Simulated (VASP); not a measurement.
# TiTeS in VASP: single point with PBE+D3(BJ)

Aim: the single point of TiTeS with PBE+D3(BJ).

All numbers are computed with VASP 6.6.1; they aren't measurements. Logs are shortened: lines on timing, memory, paths and dates and some standing lists are left out, and cuts for length are marked.

## (1) The cell of the first run

The cell holds a slab with vacuum, 6 atoms: a = 3.505 Å, b = 3.505 Å, c = 24.005 Å, α = 90.00°, β = 90.00°, γ = 120.00°.

## (2) Single point, PBE+D3(BJ) (layers slid over each other, then relaxed in part)

Input file INCAR:

```
  PREC = Accurate
  ENCUT = 400
  EDIFF = 1E-6
  ISMEAR = 0
  SIGMA = 0.05
  LREAL = F
  LASPH = T
  NELM = 120
  ALGO = Normal
  ISIF = 2
  LWAVE = F
  LCHARG = F
  LDIPOL = T
  IDIPOL = 3
  DIPOL = 0.5 0.5 0.393
  GGA = PE
  IVDW = 12
  NBANDS = 33
  GGA_COMPAT = F
  NELMDL = -8
```

Input file KPOINTS:

```
regular mesh
0
Gamma
  12 12 1
```

Input file POSCAR:

```
TiTeS
1.0
    3.5046558326      0.0000000000      0.0000000000
   -1.7523279163      3.0351209825      0.0000000000
    0.0000000000      0.0000000000     24.0051849294
Ti S Te
2 2 2
Direct
    0.0000000000      0.0000000000      0.2687078442
    0.0000000000      0.5000000000      0.5354482528
    0.3333333333      0.6666666666      0.3229110839
    0.3333333333      1.1666666666      0.5893852336
    0.3333333333      0.6666666666      0.1874595015
    0.3333333333      1.1666666666      0.4540129942
```

Potentials or basis: VASP PAW PBE potentials, release 64 (Ti_sv, S, Te).

Launch:

```sh
> cat potpaw_PBE.64/Ti_sv/POTCAR potpaw_PBE.64/S/POTCAR potpaw_PBE.64/Te/POTCAR > POTCAR
> mpirun -np 1 vasp_std > vasp.out
```

OUTCAR:

```text
PREC = Accurate
   ENCUT = 400
   EDIFF = 1E-6
   ISMEAR = 0
   LREAL = F
   LASPH = T
   NELM = 120
   ISIF = 2
   GGA = PE
   IVDW = 12
   NELMDL = -8
 IVDW          = 12

 ion  position               nearest neighbor table
   1  0.000  0.000  0.269-   3 2.41   3 2.41   3 2.41   5 2.81   5 2.81   5 2.81
   2  0.000  0.500  0.535-   4 2.40   4 2.40   4 2.40   6 2.81   6 2.81   6 2.81
   3  0.333  0.667  0.323-   1 2.41   1 2.41   1 2.41
   4  0.333  0.167  0.589-   2 2.40   2 2.40   2 2.40
   5  0.333  0.667  0.187-   1 2.81   1 2.81   1 2.81
   6  0.333  0.167  0.454-   2 2.81   2 2.81   2 2.81

  LATTYP: Found a hexagonal cell.
 ALAT       =     3.5046558326
 C/A-ratio  =     6.8495127841

  Lattice vectors:

 A1 = (   3.5046558326,   0.0000000000,   0.0000000000)
 A2 = (  -1.7523279163,   3.0351209825,   0.0000000000)
 A3 = (   0.0000000000,   0.0000000000,  24.0051849294)

Analysis of symmetry for initial positions (statically):
=====================================================================
 Subroutine PRICEL returns:
 Original cell was already a primitive cell.

 Routine SETGRP: Setting up the symmetry group for a
 hexagonal supercell.

 Subroutine GETGRP returns: Found  2 space group operations
 (whereof  2 operations were pure point group operations)
 out of a pool of 24 trial point group operations.

The static configuration has the point symmetry C_1h.

Analysis of symmetry for dynamics (positions and initial velocities):
=====================================================================
 Subroutine PRICEL returns:
 Original cell was already a primitive cell.

 Routine SETGRP: Setting up the symmetry group for a
 hexagonal supercell.

 Subroutine GETGRP returns: Found  2 space group operations
 (whereof  2 operations were pure point group operations)
 out of a pool of 24 trial point group operations.

The dynamic configuration has the point symmetry C_1h.

 Subroutine INISYM returns: Found  2 space group operations
 (whereof  2 operations are pure point group operations),
 and found     1 'primitive' translations

----------------------------------------------------------------------------------------

                                     Primitive cell

  volume of cell :     255.3445

  direct lattice vectors                    reciprocal lattice vectors
     3.504655833  0.000000000  0.000000000     0.285334723  0.164738079  0.000000000
    -1.752327916  3.035120983  0.000000000     0.000000000  0.329476158  0.000000000
     0.000000000  0.000000000 24.005184929     0.000000000  0.000000000  0.041657667

  length of vectors
     3.504655833  3.504655833 24.005184929     0.329476158  0.329476158  0.041657667

  position of ions in fractional coordinates (direct lattice)
     0.000000000  0.000000000  0.268707844
     0.000000000  0.500000000  0.535448253
     0.333333333  0.666666667  0.322911084
     0.333333333  0.166666667  0.589385234
     0.333333333  0.666666667  0.187459502
     0.333333333  0.166666667  0.454012994

  ion indices of the primitive-cell ions
   primitive index   ion index
                 1           1
                 2           2
                 3           3
                 4           4
                 5           5
                 6           6

----------------------------------------------------------------------------------------

 KPOINTS: regular mesh

Automatic generation of k-mesh.
 Grid dimensions read from file:
 generate k-points for:   12   12    1

 Generating k-lattice:

  Cartesian coordinates                     Fractional coordinates (reciprocal lattice)
     0.023777894  0.013728173  0.000000000     0.083333333  0.000000000  0.000000000
     0.000000000  0.027456346  0.000000000     0.000000000  0.083333333  0.000000000
     0.000000000  0.000000000  0.041657667     0.000000000  0.000000000  1.000000000

  Length of vectors
     0.027456346  0.027456346  0.041657667

  Shift w.r.t. Gamma in fractional coordinates (k-lattice)
     0.000000000  0.000000000  0.000000000

 Subroutine IBZKPT returns following result:
 ===========================================

 Found     43 irreducible k-points:

 Following reciprocal coordinates:
            Coordinates               Weight
  0.000000  0.000000  0.000000      1.000000
  0.083333  0.000000  0.000000      2.000000
  0.000000  0.083333  0.000000      4.000000
  0.166667  0.000000  0.000000      2.000000
  0.000000  0.166667  0.000000      4.000000
  0.250000  0.000000  0.000000      2.000000
[... 16 lines left out ...]
 -0.083333  0.416667  0.000000      4.000000
 -0.416667  0.333333  0.000000      4.000000
 [... further k-points ...]
   k-points           NKPTS =     43   k-points in BZ     NKDIM =     43   number of bands    NBANDS=     33
   number of dos      NEDOS =    301   number of ions     NIONS =      6
   total plane-waves  NPLWV =  92160
   dimension x,y,z NGX =    24 NGY =   24 NGZ =  160
   dimension x,y,z NGXF=    48 NGYF=   48 NGZF=  320
   ions per type =               2   2   2
   NGX,Y,Z   is equivalent  to a cutoff of  11.38, 11.38, 11.08 a.u.
   NGXF,Y,Z  is equivalent  to a cutoff of  22.77, 22.77, 22.16 a.u.
 SYSTEM =  unknown system
   PREC   = accura    normal or accurate (medium, high low for compatibility)
   ISTART =      0    job   : 0-new  1-cont  2-samecut
   ICHARG =      2    charge: 1-file 2-atom 10-const
   ISPIN  =      1    spin polarized calculation?
   LNONCOLLINEAR =      F non collinear calculations
   LSORBIT =      F    spin-orbit coupling
   LASPH  =      T    aspherical Exc in radial PAW
   ENCUT  =  400.0 eV  29.40 Ry    5.42 a.u.   5.72  5.72 39.15*2*pi/ulx,y,z
   NELM   =    120;   NELMIN=  2; NELMDL= -8     # of ELM steps
   EDIFF  = 0.1E-05   stopping-criterion for ELM
   LREAL  =      F    real-space projection
   EDIFFG = 0.1E-04   stopping-criterion for IOM
   NSW    =      0    number of steps for IOM
   IBRION =     -1    ionic relax: 0-MD 1-quasi-New 2-CG
   NFREE  =      0    steps in history (QN), initial steepest desc. (CG)
   ISIF   =      2    stress and relaxation
   ISYM   =      2    0-nonsym 1-usesym 2-fastsym
   POTIM  = 0.5000    time-step for ionic-motion
   TEBEG  =    0.0;   TEEND  =   0.0 temperature during run
   PSTRESS=    0.0 pullay stress
   NELECT =      48.0000    total number of electrons
   NUPDOWN=      -1.0000    fix difference up-down
   EMIN   =  10.00;   EMAX   =-10.00  energy-range for DOS
   EFERMI =   0.00;   METHOD = LEGACY
   ISMEAR =     0;   SIGMA  =   0.05  broadening in eV -4-tet -1-fermi 0-gaus
   EFERMI_NEDOS =   21; number of points for ismear=-14 and -15
   IALGO  =     38    algorithm
   IMIX   =      4    mixing-type and parameters
     AMIX     =   0.40;   BMIX     =  1.00
     AMIX_MAG =   1.60;   BMIX_MAG =  1.00
  volume/ion in A,a.u.               =      42.56       287.19
  Fermi-wavevector in a.u.,A,eV,Ry     =   0.937806  1.772197 11.966058  0.879480
  Thomas-Fermi vector in A             =   2.064954
   LORBIT       =      0    0 simple, 1 ext, 2 COOP (PROOUT), +10 PAW based schemes
   GGA     = PE    functional components
   LHFCALC =     F    Hartree Fock is set to
   AEXX    =    0.0000 exact exchange contribution
   IVDW    =    12    specifies the selected vdW correction
   LEPSILON=     F    determine dielectric tensor
   LRPA    =     F    only Hartree local field effects (RPA)
 non-spin polarized calculation
 Gauss-broadening in eV      SIGMA  =   0.05
  energy-cutoff  :      400.00
  volume of cell :      255.34
 maximum number of plane-waves:      4662
   NGX = 11   NGY = 11   NGZ = 79

 dipolmoment           0.000000      0.000000     -0.000204 electrons x Angstroem

 number of electron      48.0000002 magnetization

 dipolmoment           0.000000      0.000000      0.016665 electrons x Angstroem

 Free energy of the ion-electron system (eV)
  ---------------------------------------------------
  ext. energy  EPLUGINS =         0.00000000
  ---------------------------------------------------
  free energy    TOTEN  =       -35.58624217 eV

  energy without entropy =      -35.58479425  energy(sigma->0) =      -35.58551821

 E-fermi :   1.0229     XC(G=0):  -5.7674

 val. band max:        1.0112832442   @ k =   0.0000   0.0000   0.0000
 cond. band min:       1.0554050857   @ k =   0.0000   0.4167   0.0000
 fundamental gap:      0.0441218415
 Fermi energy:         1.0228897620

 k-point     1 :       0.0000    0.0000    0.0000
  band No.  band energies     occupation
      1     -56.2504      2.00000
      2     -56.2367      2.00000
      3     -32.5387      2.00000
      4     -32.5346      2.00000
      5     -32.5291      2.00000
      6     -32.5218      2.00000
[... 25 lines left out ...]
     32       4.1369      0.00000
     33       4.2108      0.00000

 k-point     2 :       0.0833    0.0000    0.0000
  band No.  band energies     occupation
      1     -56.2498      2.00000
      2     -56.2362      2.00000
      3     -32.5454      2.00000
      4     -32.5361      2.00000
      5     -32.5358      2.00000
      6     -32.5233      2.00000
[... 25 lines left out ...]
     32       3.8444      0.00000
     33       4.0331      0.00000
[... 754 lines left out ...]
     32       3.9425      0.00000
     33       4.1848      0.00000

 k-point    24 :      -0.4167    0.3333    0.0000
  band No.  band energies     occupation
      1     -56.2428      2.00000
      2     -56.2292      2.00000
      3     -32.6193      2.00000
      4     -32.6078      2.00000
      5     -32.5602      2.00000
      6     -32.5493      2.00000
[... 25 lines left out ...]
     32       3.9750      0.00000
     33       4.2058      0.00000

 [... further k-points ...]

------------------------ aborting loop because EDIFF is reached ----------------------------------------

 vacuum level on the upper side and lower side of the slab       (xc-potential included)        -0.152        -0.423

 Edisp (eV)   -2.27068

 E8    (eV) :    -1.0222

  FORCE on cell =-STRESS in cart. coord.  units (eV):
  Direction    XX          YY          ZZ          XY          YZ          ZX
  --------------------------------------------------------------------------------------
  -------------------------------------------------------------------------------------
  Total      -0.44083    -0.32814    -0.10400    -0.09759     0.04287     0.07425
  in kB      -2.76600    -2.05892    -0.65253    -0.61235     0.26898     0.46588
  external pressure =       -1.83 kB  Pullay stress =        0.00 kB

 VOLUME and BASIS-vectors are now :
 -----------------------------------------------------------------------------
  energy-cutoff  :      400.00
  volume of cell :      255.34
      direct lattice vectors                 reciprocal lattice vectors
     3.504655833  0.000000000  0.000000000     0.285334723  0.164738079  0.000000000
    -1.752327916  3.035120983  0.000000000     0.000000000  0.329476158  0.000000000
     0.000000000  0.000000000 24.005184929     0.000000000  0.000000000  0.041657667

 POSITION                                       TOTAL-FORCE (eV/Angst)
 -----------------------------------------------------------------------------------
      0.00000      0.00000      6.45038        -0.003697     -0.002135      0.001766
     -0.87616      1.51756     12.85353         0.008584      0.004956     -0.002235
     -0.00000      2.02341      7.75154        -0.036736     -0.021210      0.014117
      0.87616      0.50585     14.14830        -0.007471     -0.004313      0.015957
     -0.00000      2.02341      4.50000         0.007799      0.004503     -0.015873
      0.87616      0.50585     10.89867         0.031522      0.018199     -0.013732
 -----------------------------------------------------------------------------------
    total drift:                               -0.000369     -0.000213      0.000245

  FREE ENERGIE OF THE ION-ELECTRON SYSTEM (eV)
  ---------------------------------------------------
  free  energy   TOTEN  =       -37.8569236651 eV

  energy  without entropy=      -37.8554757470  energy(sigma->0) =      -37.85619971

 vacuum level on the upper side and lower side of the slab         6.140         5.859
```

Run time: 14 min. Hardware: 1 thread of Intel Xeon 8259CL, shared host; peak memory 0.44 GiB.

Results:

```yaml
Free_energy: -37.8569 eV
Largest_force: 0.045 eV/Å
Band_gap_on_the_k_mesh: 0.04 eV (least direct gap 0.48 eV)
Dispersion_energy_per_atom: -0.378 eV
```

Forces in eV/Å, atoms in the order of the input:
```
Ti  -0.004 -0.002  0.002
Ti   0.009  0.005 -0.002
S   -0.037 -0.021  0.014
S   -0.007 -0.004  0.016
Te   0.008  0.005 -0.016
Te   0.032  0.018 -0.014
```

Levels at points of the mesh, in eV from the valence-band top:
```
           k point  band 21  band 22  band 23  band 24  band 25  band 26  band 27  band 28
(0.00, 0.00, 0.00)    -0.03    -0.02    -0.01     0.00     1.29     1.48     2.54     2.59
(0.50, 0.00, 0.00)    -1.45    -0.81    -0.49    -0.41     0.10     0.10     1.68     1.71
(0.00, 0.50, 0.00)    -1.21    -1.16    -0.47    -0.45     0.06     0.11     1.69     1.70
```

Caveat: the cell differs from its parent crystal (layers slid over each other, then relaxed in part); spin-orbit coupling is left out, which moves the levels of the heavy elements.
